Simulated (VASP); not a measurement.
# Te (C2/m) in VASP: single point with r2SCAN

Aim: the single point of Te with r2SCAN.

Everything below comes from runs of VASP 6.6.1. Logs are shortened: lines on timing, memory, paths and dates and some standing lists are left out, and cuts for length are marked.

### Step 1. The cell of the first run

It takes space group C2/m (No. 12, monoclinic). The conventional cell has a = 7.641 Å, b = 4.296 Å, c = 5.977 Å, α = 90.00°, β = 90.90°, γ = 90.00°. Within 4.0 Å of Te (site symmetry m) lie 6 Te at 3.03 to 3.47 Å. Within 4.1 Å of Te (site symmetry 2/m) lie 6 Te at 3.09 to 3.31 Å.

### Step 2. Single point, r2SCAN

Input file POSCAR:

```
Te
1.0
    3.8202894300     -2.1482026000      0.0000000000
    3.8202894300      2.1482026000      0.0000000000
   -0.0942908700      0.0000000000      5.9760906500
Te
3
Direct
    0.6905533900      0.6905533900      0.6611905100
    0.3094466100      0.3094466100      0.3388094900
    0.0000000000      0.0000000000      0.0000000000
```

Input file INCAR.step1:

```
PREC = Accurate
ENCUT = 520
ISMEAR = 0
SIGMA = 0.1
LREAL = False
LASPH = True
NELM = 80
NBANDS = 16
GGA = PE
ALGO = Normal
EDIFF = 1E-4
LWAVE = True
LCHARG = False
```

Input file INCAR.step2:

```
PREC = Accurate
ENCUT = 520
EDIFF = 1E-6
ISMEAR = 0
SIGMA = 0.1
LREAL = False
LASPH = True
NELM = 80
ALGO = Normal
ISIF = 2
LWAVE = False
LCHARG = False
METAGGA = R2SCAN
LMIXTAU = True
NBANDS = 16
ISTART = 1
```

Input file KPOINTS:

```
regular mesh
0
Gamma
  6 6 4
```

Potentials or basis: VASP PAW PBE potentials, release 64 (Te).

Command:

```bash
> cat potpaw_PBE.64/Te/POTCAR > POTCAR
> cp INCAR.step1 INCAR
> mpirun -np 1 vasp_std > vasp.out
> cp INCAR.step2 INCAR
> mpirun -np 1 vasp_std > vasp.out
```

OUTCAR:

```text
PREC = Accurate
   ENCUT = 520
   EDIFF = 1E-6
   ISMEAR = 0
   LREAL = False
   LASPH = True
   NELM = 80
   ISIF = 2
   METAGGA = R2SCAN
   ISTART = 1

 ion  position               nearest neighbor table
   1  0.691  0.691  0.661-   2 3.03   2 3.03   3 3.09   3 3.31   3 3.31   2 3.47
   2  0.309  0.309  0.339-   1 3.03   1 3.03   3 3.09   3 3.31   3 3.31   1 3.47
   3  0.000  0.000  0.000-   1 3.09   2 3.09   1 3.31   1 3.31   2 3.31   2 3.31

  LATTYP: Found a base centered monoclinic cell.
 ALAT       =     7.6405788600
 B/A-ratio  =     0.5623140967
 C/A-ratio  =     0.7822489074
 COS(beta)  =    -0.0157760551

  Lattice vectors:

 A1 = (   3.8202894300,  -2.1482026000,   0.0000000000)
 A2 = (   3.8202894300,   2.1482026000,   0.0000000000)
 A3 = (  -0.0942908700,   0.0000000000,   5.9760906500)

Analysis of symmetry for initial positions (statically):
=====================================================================
 Subroutine PRICEL returns:
 Original cell was already a primitive cell.

 Routine SETGRP: Setting up the symmetry group for a
 base centered monoclinic supercell.

 Subroutine GETGRP returns: Found  4 space group operations
 (whereof  4 operations were pure point group operations)
 out of a pool of  4 trial point group operations.

The static configuration has the point symmetry C_2h.

Analysis of symmetry for dynamics (positions and initial velocities):
=====================================================================
 Subroutine PRICEL returns:
 Original cell was already a primitive cell.

 Routine SETGRP: Setting up the symmetry group for a
 base centered monoclinic supercell.

 Subroutine GETGRP returns: Found  4 space group operations
 (whereof  4 operations were pure point group operations)
 out of a pool of  4 trial point group operations.

The dynamic configuration has the point symmetry C_2h.

 Subroutine INISYM returns: Found  4 space group operations
 (whereof  4 operations are pure point group operations),
 and found     1 'primitive' translations

----------------------------------------------------------------------------------------

                                     Primitive cell

  volume of cell :      98.0886

  direct lattice vectors                    reciprocal lattice vectors
     3.820289430 -2.148202600  0.000000000     0.130880136 -0.232752721  0.002065029
     3.820289430  2.148202600  0.000000000     0.130880136  0.232752721  0.002065029
    -0.094290870  0.000000000  5.976090650     0.000000000  0.000000000  0.167333472

  length of vectors
     4.382851325  4.382851325  5.976834465     0.267035023  0.267035023  0.167333472

  position of ions in fractional coordinates (direct lattice)
     0.690553390  0.690553390  0.661190510
     0.309446610  0.309446610  0.338809490
     0.000000000  0.000000000  0.000000000

  ion indices of the primitive-cell ions
   primitive index   ion index
                 1           1
                 2           2
                 3           3

----------------------------------------------------------------------------------------

 KPOINTS: regular mesh

Automatic generation of k-mesh.
 Grid dimensions read from file:
 generate k-points for:    6    6    4

 Generating k-lattice:

  Cartesian coordinates                     Fractional coordinates (reciprocal lattice)
     0.021813356 -0.038792120  0.000344172     0.166666667  0.000000000  0.000000000
     0.021813356  0.038792120  0.000344172     0.000000000  0.166666667  0.000000000
     0.000000000  0.000000000  0.041833368     0.000000000  0.000000000  0.250000000

  Length of vectors
     0.044505837  0.044505837  0.041833368

  Shift w.r.t. Gamma in fractional coordinates (k-lattice)
     0.000000000  0.000000000  0.000000000

 Subroutine IBZKPT returns following result:
 ===========================================

 Found     47 irreducible k-points:

 Following reciprocal coordinates:
            Coordinates               Weight
  0.000000  0.000000  0.000000      1.000000
  0.166667  0.000000  0.000000      4.000000
  0.333333  0.000000  0.000000      4.000000
  0.500000  0.000000  0.000000      2.000000
  0.166667  0.166667  0.000000      2.000000
  0.333333  0.166667 -0.000000      4.000000
[... 16 lines left out ...]
 -0.333333  0.166667  0.250000      4.000000
 -0.166667  0.166667  0.250000      4.000000
 [... further k-points ...]
   k-points           NKPTS =     47   k-points in BZ     NKDIM =     47   number of bands    NBANDS=     16
   number of dos      NEDOS =    301   number of ions     NIONS =      3
   total plane-waves  NPLWV =  62208
   dimension x,y,z NGX =    36 NGY =   36 NGZ =   48
   dimension x,y,z NGXF=    72 NGYF=   72 NGZF=   96
   ions per type =               3
   NGX,Y,Z   is equivalent  to a cutoff of  13.66, 13.66, 13.35 a.u.
   NGXF,Y,Z  is equivalent  to a cutoff of  27.31, 27.31, 26.70 a.u.
 SYSTEM =  unknown system
   PREC   = accura    normal or accurate (medium, high low for compatibility)
   ISTART =      1    job   : 0-new  1-cont  2-samecut
   ICHARG =      0    charge: 1-file 2-atom 10-const
   ISPIN  =      1    spin polarized calculation?
   LNONCOLLINEAR =      F non collinear calculations
   LSORBIT =      F    spin-orbit coupling
   LASPH  =      T    aspherical Exc in radial PAW
   ENCUT  =  520.0 eV  38.22 Ry    6.18 a.u.   8.15  8.15 11.11*2*pi/ulx,y,z
   NELM   =     80;   NELMIN=  2; NELMDL=  0     # of ELM steps
   EDIFF  = 0.1E-05   stopping-criterion for ELM
   LREAL  =      F    real-space projection
   EDIFFG = 0.1E-04   stopping-criterion for IOM
   NSW    =      0    number of steps for IOM
   IBRION =     -1    ionic relax: 0-MD 1-quasi-New 2-CG
   NFREE  =      0    steps in history (QN), initial steepest desc. (CG)
   ISIF   =      2    stress and relaxation
   ISYM   =      2    0-nonsym 1-usesym 2-fastsym
   POTIM  = 0.5000    time-step for ionic-motion
   TEBEG  =    0.0;   TEEND  =   0.0 temperature during run
   PSTRESS=    0.0 pullay stress
   NELECT =      18.0000    total number of electrons
   NUPDOWN=      -1.0000    fix difference up-down
   EMIN   =  10.00;   EMAX   =-10.00  energy-range for DOS
   EFERMI =   0.00;   METHOD = LEGACY
   ISMEAR =     0;   SIGMA  =   0.10  broadening in eV -4-tet -1-fermi 0-gaus
   EFERMI_NEDOS =   21; number of points for ismear=-14 and -15
   IALGO  =     38    algorithm
   IMIX   =      4    mixing-type and parameters
     AMIX     =   0.40;   BMIX     =  1.00
     AMIX_MAG =   1.60;   BMIX_MAG =  1.00
  volume/ion in A,a.u.               =      32.70       220.64
  Fermi-wavevector in a.u.,A,eV,Ry     =   0.930307  1.758025 11.775440  0.865470
  Thomas-Fermi vector in A             =   2.056681
   LORBIT       =      0    0 simple, 1 ext, 2 COOP (PROOUT), +10 PAW based schemes
   METAGGA = R2SCAN    functional components
   LHFCALC =     F    Hartree Fock is set to
   AEXX    =    0.0000 exact exchange contribution
   IVDW    =     0    specifies the selected vdW correction
   LEPSILON=     F    determine dielectric tensor
   LRPA    =     F    only Hartree local field effects (RPA)
 non-spin polarized calculation
 Gauss-broadening in eV      SIGMA  =   0.10
  energy-cutoff  :      520.00
  volume of cell :       98.09
 maximum number of plane-waves:      2654
 NGX is ok and might be reduce to    36

 number of electron      18.0000000 magnetization

 Free energy of the ion-electron system (eV)
  ---------------------------------------------------
  ext. energy  EPLUGINS =         0.00000000
  ---------------------------------------------------
  free energy    TOTEN  =       -76.01081693 eV

  energy without entropy =      -76.00760381  energy(sigma->0) =      -76.00921037

 E-fermi :   6.3997     XC(G=0):  -9.7346

 val. band max:        6.3789050986   @ k =   0.5000   0.5000   0.0000
 cond. band min:       6.4491049588   @ k =  -0.1667  -0.1667   0.2500
 fundamental gap:      0.0701998602
 Fermi energy:         6.3996875000

 k-point     1 :       0.0000    0.0000    0.0000
  band No.  band energies     occupation
      1      -7.9444      2.00000
      2      -4.5289      2.00000
      3      -4.3810      2.00000
      4       3.4186      2.00000
      5       3.4206      2.00000
      6       4.0580      2.00000
[... 8 lines left out ...]
     15      12.7815      0.00000
     16      12.8620      0.00000

 k-point     2 :       0.1667    0.0000    0.0000
  band No.  band energies     occupation
      1      -7.7002      2.00000
      2      -4.5182      2.00000
      3      -4.3807      2.00000
      4       1.9259      2.00000
      5       2.6653      2.00000
      6       3.0584      2.00000
[... 8 lines left out ...]
     15      12.7461      0.00000
     16      13.4360      0.00000

 k-point     3 :       0.3333    0.0000    0.0000
  band No.  band energies     occupation
      1      -7.0013      2.00000
      2      -4.9678      2.00000
      3      -4.2226      2.00000
      4       1.1192      2.00000
      5       1.7282      2.00000
      6       2.3279      2.00000
[... 8 lines left out ...]
     15      13.8602      0.00000
     16      14.9464      0.00000

 k-point     4 :       0.5000    0.0000    0.0000
  band No.  band energies     occupation
      1      -6.0893      2.00000
      2      -5.8476      2.00000
      3      -4.1176      2.00000
      4       1.2569      2.00000
      5       1.6361      2.00000
      6       1.9801      2.00000
[... 8 lines left out ...]
     15      15.3374      0.00000
     16      15.9063      0.00000

 k-point     5 :       0.1667    0.1667    0.0000
  band No.  band energies     occupation
      1      -7.7207      2.00000
      2      -4.5659      2.00000
      3      -4.3288      2.00000
      4       1.8875      2.00000
      5       2.8354      2.00000
      6       2.9216      2.00000
[... 8 lines left out ...]
     15      12.9205      0.00000
     16      13.7281      0.00000

 k-point     6 :       0.3333    0.1667   -0.0000
  band No.  band energies     occupation
      1      -7.2708      2.00000
      2      -4.6522      2.00000
      3      -4.3863      2.00000
      4       1.3679      2.00000
      5       1.4764      2.00000
      6       3.2979      2.00000
[... 8 lines left out ...]
     15      13.7408      0.00000
     16      14.7789      0.00000
[... 267 lines left out ...]
 k-point    21 :       0.3333    0.1667    0.2500
  band No.  band energies     occupation
      1      -7.0548      2.00000
      2      -5.5751      2.00000
      3      -3.6613      2.00000
      4       1.3462      2.00000
      5       2.0538      2.00000
      6       2.9738      2.00000
[... 8 lines left out ...]
     15      13.1789      0.00000
     16      14.4086      0.00000

 k-point    22 :       0.5000    0.1667    0.2500
  band No.  band energies     occupation
      1      -6.2026      2.00000
      2      -5.6416      2.00000
      3      -4.2608      2.00000
      4       0.5140      2.00000
      5       1.5120      2.00000
      6       2.5716      2.00000
[... 8 lines left out ...]
     15      14.1693      0.00000
     16      15.1957      0.00000

 k-point    23 :      -0.3333    0.1667    0.2500
  band No.  band energies     occupation
      1      -6.2570      2.00000
      2      -5.2856      2.00000
      3      -4.6414      2.00000
      4       1.1043      2.00000
      5       1.2235      2.00000
      6       2.4985      2.00000
[... 8 lines left out ...]
     15      13.6985      0.00000
     16      14.7940      0.00000

 k-point    24 :      -0.1667    0.1667    0.2500
  band No.  band energies     occupation
      1      -7.0077      2.00000
      2      -5.5243      2.00000
      3      -3.7483      2.00000
      4       1.3651      2.00000
      5       2.0022      2.00000
      6       2.8959      2.00000
[... 8 lines left out ...]
     15      13.0211      0.00000
     16      14.3180      0.00000

 [... further k-points ...]

------------------------ aborting loop because EDIFF is reached ----------------------------------------

  FORCE on cell =-STRESS in cart. coord.  units (eV):
  Direction    XX          YY          ZZ          XY          YZ          ZX
  --------------------------------------------------------------------------------------
  -------------------------------------------------------------------------------------
  Total       -0.0367796      0.2360987     -0.1504760      0.0000000      0.0000000     -0.1702291
  in kB       -0.6007563      3.8564309     -2.4578718      0.0000000      0.0000000     -2.7805186
  external PRESSURE =       0.2659343 kB  Pullay stress =       0.0000000 kB

 VOLUME and BASIS-vectors are now :
 -----------------------------------------------------------------------------
  energy-cutoff  :      520.00
  volume of cell :       98.09
      direct lattice vectors                 reciprocal lattice vectors
     3.820289430 -2.148202600  0.000000000     0.130880136 -0.232752721  0.002065029
     3.820289430  2.148202600  0.000000000     0.130880136  0.232752721  0.002065029
    -0.094290870  0.000000000  5.976090650     0.000000000  0.000000000  0.167333472

 POSITION                                       TOTAL-FORCE (eV/Angst)
 -----------------------------------------------------------------------------------
      5.21388      0.00000      3.95133         0.030740      0.000000     -0.022607
      2.33240      0.00000      2.02476        -0.030740      0.000000      0.022607
      0.00000      0.00000      0.00000         0.000000      0.000000      0.000000
 -----------------------------------------------------------------------------------
    total drift:                               -0.000000     -0.000000     -0.000000

  FREE ENERGIE OF THE ION-ELECTRON SYSTEM (eV)
  ---------------------------------------------------
  free  energy   TOTEN  =       -76.0108169281 eV

  energy  without entropy=      -76.0076038145  energy(sigma->0) =      -76.00921037
```

Run time: 4.3 min. Hardware: 1 thread of Intel Xeon Platinum 8259CL at 2.50GHz (Skylake/Cascade Lake), shared host; peak memory 0.27 GiB.

What came out:

- Free energy: -76.0108 eV
- Pressure: 0.0 GPa
- Largest force: 0.038 eV/Å
- Band gap on the k mesh: zero (bands 9 and 10 overlap by 0.38 eV)

Forces in eV/Å, atoms in the order of the input:
```
Te   0.031  0.000 -0.023
Te  -0.031  0.000  0.023
Te   0.000  0.000  0.000
```

Levels at points of the mesh, in eV from the Fermi level:
```
           k point  band 5  band 6  band 7  band 8  band 9  band 10  band 11  band 12  band 13  band 14
(0.00, 0.00, 0.00)   -2.98   -2.34   -2.11   -1.82   -1.63     0.94     0.97     1.60     5.05     5.49
(0.50, 0.00, 0.00)   -4.76   -4.42   -4.07   -0.75   -0.74     0.29     0.39     2.66     3.74     8.45
(0.50, 0.50, 0.00)   -4.48   -4.31   -4.30   -0.48   -0.10    -0.02     0.27     2.71     3.83     8.30
(0.00, 0.00, 0.50)   -2.99   -2.90   -1.39   -0.96   -0.39    -0.20    -0.07     0.26     4.10     5.27
(0.50, 0.00, 0.50)   -3.86   -3.69   -2.96   -2.83   -0.29     0.26     2.04     2.77     4.63     4.93
(0.50, 0.50, 0.50)   -3.58   -3.40   -3.33   -2.81   -0.14     0.29     2.38     2.53     4.61     4.90
```

Caveat: the PAW data sets were made with another functional, which shifts forces and pressure a little; spin-orbit coupling is left out, which moves the levels of the heavy elements.

The gap in the log of VASP goes by the Fermi energy; the results here count the filled bands.